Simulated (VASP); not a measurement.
# Bi2Te3 (R-3m) in VASP: a series of runs, part 2 of 2

VASP 6.6.1.

### 3 Single point, PBE (z stretched by +1 %, then relaxed in part)

Contents of INCAR:

```
PREC = Accurate ; ENCUT = 520
EDIFF = 1E-6 ; ISMEAR = -1
SIGMA = 0.02 ; LREAL = False
LASPH = True ; NELM = 60
ALGO = Normal ; ISIF = 2
LWAVE = False ; LCHARG = True
GGA = PE ; LELF = True
LVHAR = True ; NBANDS = 32
```

Contents of KPOINTS:

```
Automatic mesh
0
Gamma
  12 12 12
```

Contents of POSCAR:

```
Bi2Te3
1.0
    2.1930000000      1.2661291403     10.2673233334
   -2.1930000000      1.2661291403     10.2673233334
    0.0000000000     -2.5322582807     10.2673233334
Bi Te
2 3
Direct
    0.3996250948      0.3996250948      0.3996250948
    0.6003749052      0.6003749052      0.6003749052
    0.0000000000      0.0000000000      0.0000000000
    0.2105778879      0.2105778879      0.2105778879
    0.7894221121      0.7894221121      0.7894221121
```

Potentials or basis: VASP PAW PBE potentials, release 64 (Bi_d, Te).

Command:

```console
$ cat potpaw_PBE.64/Bi_d/POTCAR potpaw_PBE.64/Te/POTCAR > POTCAR
$ mpirun -np 1 vasp_std > vasp.out
```

OUTCAR:

```text
PREC = Accurate
   ENCUT = 520
   EDIFF = 1E-6
   ISMEAR = -1
   LREAL = False
   LASPH = True
   NELM = 60
   ISIF = 2
   GGA = PE

 ion  position               nearest neighbor table
   1  0.400  0.400  0.400-   5 3.07   5 3.07   5 3.07   3 3.25   3 3.25   3 3.25
   2  0.600  0.600  0.600-   4 3.07   4 3.07   4 3.07   3 3.25   3 3.25   3 3.25
   3  0.000  0.000  0.000-   2 3.25   1 3.25   2 3.25   2 3.25   1 3.25   1 3.25
   4  0.211  0.211  0.211-   2 3.07   2 3.07   2 3.07
   5  0.789  0.789  0.789-   1 3.07   1 3.07   1 3.07

  LATTYP: Found a trigonal (rhomboedric) cell.
 ALAT       =    10.5749827628
 COS(alpha) =     0.9139902030

  Lattice vectors:

 A1 = (   2.1930000000,   1.2661291403,  10.2673233334)
 A2 = (  -2.1930000000,   1.2661291403,  10.2673233334)
 A3 = (   0.0000000000,  -2.5322582807,  10.2673233334)

Analysis of symmetry for initial positions (statically):
=====================================================================
 Subroutine PRICEL returns:
 Original cell was already a primitive cell.

 Routine SETGRP: Setting up the symmetry group for a
 trigonal (rhombohedral) supercell.

 Subroutine GETGRP returns: Found 12 space group operations
 (whereof 12 operations were pure point group operations)
 out of a pool of 12 trial point group operations.

The static configuration has the point symmetry D_3d.

Analysis of symmetry for dynamics (positions and initial velocities):
=====================================================================
 Subroutine PRICEL returns:
 Original cell was already a primitive cell.

 Routine SETGRP: Setting up the symmetry group for a
 trigonal (rhombohedral) supercell.

 Subroutine GETGRP returns: Found 12 space group operations
 (whereof 12 operations were pure point group operations)
 out of a pool of 12 trial point group operations.

The dynamic configuration has the point symmetry D_3d.

 Subroutine INISYM returns: Found 12 space group operations
 (whereof 12 operations are pure point group operations),
 and found     1 'primitive' translations

----------------------------------------------------------------------------------------

                                     Primitive cell

  volume of cell :     171.0508

  direct lattice vectors                    reciprocal lattice vectors
     2.193000000  1.266129140 10.267323333     0.227998176  0.131634808  0.032465456
    -2.193000000  1.266129140 10.267323333    -0.227998176  0.131634808  0.032465456
     0.000000000 -2.532258281 10.267323333     0.000000000 -0.263269617  0.032465456

  length of vectors
    10.574982763 10.574982763 10.574982763     0.265263825  0.265263825  0.265263825

  position of ions in fractional coordinates (direct lattice)
     0.399625095  0.399625095  0.399625095
     0.600374905  0.600374905  0.600374905
     0.000000000  0.000000000  0.000000000
     0.210577888  0.210577888  0.210577888
     0.789422112  0.789422112  0.789422112

  ion indices of the primitive-cell ions
   primitive index   ion index
                 1           1
                 2           2
                 3           3
                 4           4
[... 23 lines left out ...]
 Subroutine IBZKPT returns following result:
 ===========================================

 Found    189 irreducible k-points:

 Following reciprocal coordinates:
            Coordinates               Weight
  0.000000  0.000000  0.000000      1.000000
  0.083333  0.000000 -0.000000      6.000000
  0.166667 -0.000000  0.000000      6.000000
  0.250000 -0.000000 -0.000000      6.000000
  0.333333  0.000000 -0.000000      6.000000
  0.416667  0.000000  0.000000      6.000000
[... 16 lines left out ...]
  0.500000  0.166667  0.000000     12.000000
 -0.416667  0.166667  0.000000     12.000000
 [... further k-points ...]
   k-points           NKPTS =    189   k-points in BZ     NKDIM =    189   number of bands    NBANDS=     32
   number of dos      NEDOS =    301   number of ions     NIONS =      5
   total plane-waves  NPLWV = 512000
   dimension x,y,z NGX =    80 NGY =   80 NGZ =   80
   dimension x,y,z NGXF=   160 NGYF=  160 NGZF=  160
   ions per type =               2   3
   NGX,Y,Z   is equivalent  to a cutoff of  12.58, 12.58, 12.58 a.u.
   NGXF,Y,Z  is equivalent  to a cutoff of  25.15, 25.15, 25.15 a.u.
 SYSTEM =  unknown system
   PREC   = accura    normal or accurate (medium, high low for compatibility)
   ISTART =      0    job   : 0-new  1-cont  2-samecut
   ICHARG =      2    charge: 1-file 2-atom 10-const
   ISPIN  =      1    spin polarized calculation?
   LNONCOLLINEAR =      F non collinear calculations
   LSORBIT =      F    spin-orbit coupling
   LASPH  =      T    aspherical Exc in radial PAW
   ENCUT  =  520.0 eV  38.22 Ry    6.18 a.u.  19.66 19.66 19.66*2*pi/ulx,y,z
   NELM   =     60;   NELMIN=  2; NELMDL= -5     # of ELM steps
   EDIFF  = 0.1E-05   stopping-criterion for ELM
   LREAL  =      F    real-space projection
   EDIFFG = 0.1E-04   stopping-criterion for IOM
   NSW    =      0    number of steps for IOM
   IBRION =     -1    ionic relax: 0-MD 1-quasi-New 2-CG
   NFREE  =      0    steps in history (QN), initial steepest desc. (CG)
   ISIF   =      2    stress and relaxation
   ISYM   =      2    0-nonsym 1-usesym 2-fastsym
   POTIM  = 0.5000    time-step for ionic-motion
   TEBEG  =    0.0;   TEEND  =   0.0 temperature during run
   PSTRESS=    0.0 pullay stress
   NELECT =      48.0000    total number of electrons
   NUPDOWN=      -1.0000    fix difference up-down
   EMIN   =  10.00;   EMAX   =-10.00  energy-range for DOS
   EFERMI =   0.00;   METHOD = LEGACY
   ISMEAR =    -1;   SIGMA  =   0.02  broadening in eV -4-tet -1-fermi 0-gaus
   EFERMI_NEDOS =   21; number of points for ismear=-14 and -15
   IALGO  =     38    algorithm
   IMIX   =      4    mixing-type and parameters
     AMIX     =   0.40;   BMIX     =  1.00
     AMIX_MAG =   1.60;   BMIX_MAG =  1.00
  volume/ion in A,a.u.               =      34.21       230.86
  Fermi-wavevector in a.u.,A,eV,Ry     =   1.071799  2.025407 15.629748  1.148754
  Thomas-Fermi vector in A             =   2.207551
   LORBIT       =      0    0 simple, 1 ext, 2 COOP (PROOUT), +10 PAW based schemes
   GGA     = PE    functional components
   LHFCALC =     F    Hartree Fock is set to
   AEXX    =    0.0000 exact exchange contribution
   IVDW    =     0    specifies the selected vdW correction
   LEPSILON=     F    determine dielectric tensor
   LRPA    =     F    only Hartree local field effects (RPA)
 non-spin polarized calculation
  energy-cutoff  :      520.00
  volume of cell :      171.05
 maximum number of plane-waves:      4629
   NGX = 39   NGY = 39   NGZ = 39

 number of electron      47.9999999 magnetization

 Free energy of the ion-electron system (eV)
  ---------------------------------------------------
  ext. energy  EPLUGINS =         0.00000000
  ---------------------------------------------------
  free energy    TOTEN  =       -18.35343097 eV

  energy without entropy =      -18.35343079  energy(sigma->0) =      -18.35343088

 E-fermi :   6.2394     XC(G=0):  -9.2776

 val. band max:        6.0795383198   @ k =   0.0000   0.0000   0.0000
 cond. band min:       6.3982990033   @ k =   0.0000   0.0000   0.0000
 fundamental gap:      0.3187606835
 Fermi energy:         6.2394378993

 k-point     1 :       0.0000    0.0000    0.0000
  band No.  band energies     occupation
      1     -17.1168      2.00000
      2     -17.1168      2.00000
      3     -17.1154      2.00000
      4     -17.1154      2.00000
      5     -17.1097      2.00000
      6     -17.1083      2.00000
[... 829 lines left out ...]
     31      10.1370      0.00000
     32      10.8345      0.00000

 [... further k-points ...]

------------------------ aborting loop because EDIFF is reached ----------------------------------------

  FORCE on cell =-STRESS in cart. coord.  units (eV):
  Direction    XX          YY          ZZ          XY          YZ          ZX
  --------------------------------------------------------------------------------------
  -------------------------------------------------------------------------------------
  Total        1.8835445      1.8835445      1.5746113      0.0000000     -0.0000000      0.0000000
  in kB       17.6425494     17.6425494     14.7488729      0.0000000     -0.0000000      0.0000000
  external PRESSURE =      16.6779906 kB  Pullay stress =       0.0000000 kB

 VOLUME and BASIS-vectors are now :
 -----------------------------------------------------------------------------
  energy-cutoff  :      520.00
  volume of cell :      171.05
      direct lattice vectors                 reciprocal lattice vectors
     2.193000000  1.266129140 10.267323333     0.227998176  0.131634808  0.032465456
    -2.193000000  1.266129140 10.267323333    -0.227998176  0.131634808  0.032465456
     0.000000000 -2.532258281 10.267323333     0.000000000 -0.263269617  0.032465456

 POSITION                                       TOTAL-FORCE (eV/Angst)
 -----------------------------------------------------------------------------------
      0.00000     -0.00000     12.30924         0.000000      0.000000     -0.003059
      0.00000     -0.00000     18.49273         0.000000     -0.000000      0.003059
      0.00000      0.00000      0.00000        -0.000000      0.000000      0.000000
      0.00000     -0.00000      6.48621         0.000000      0.000000     -0.010798
      0.00000     -0.00000     24.31576         0.000000     -0.000000      0.010798
 -----------------------------------------------------------------------------------
    total drift:                               -0.000000     -0.000000      0.000000

  FREE ENERGIE OF THE ION-ELECTRON SYSTEM (eV)
  ---------------------------------------------------
  free  energy   TOTEN  =       -18.3534309693 eV

  energy  without entropy=      -18.3534307915  energy(sigma->0) =      -18.35343088
```

stdout:

```text
POSCAR found type information on POSCAR BiTe
 POSCAR found :  2 types and       5 ions
 scaLAPACK will be used
 LDA part: xc-table for (Slater+PW92), standard interpolation
 POSCAR, INCAR and KPOINTS ok, starting setup
 FFT: planning ... GRIDC
 FFT: planning ... GRID_SOFT
 FFT: planning ... GRID
 WAVECAR not read
 entering main loop
```

Wall time 88 min (1 thread of Oxide Virtual Turin-like, shared host); peak memory 1.5 GiB.

What came out:

* Free energy: -18.3534 eV
* Pressure: 1.7 GPa
* Largest force: 0.011 eV/Å
* Band gap on the k mesh: 0.32 eV

Forces on the atoms (eV/Å):
```
Bi   0.000  0.000 -0.003
Bi   0.000  0.000  0.003
Te   0.000  0.000  0.000
Te   0.000  0.000 -0.011
Te   0.000  0.000  0.011
```

Caveat: the cell differs from its parent crystal (z stretched by +1 %, then relaxed in part); spin-orbit coupling is left out, which moves the levels of the heavy elements. A k mesh can miss the band edges.
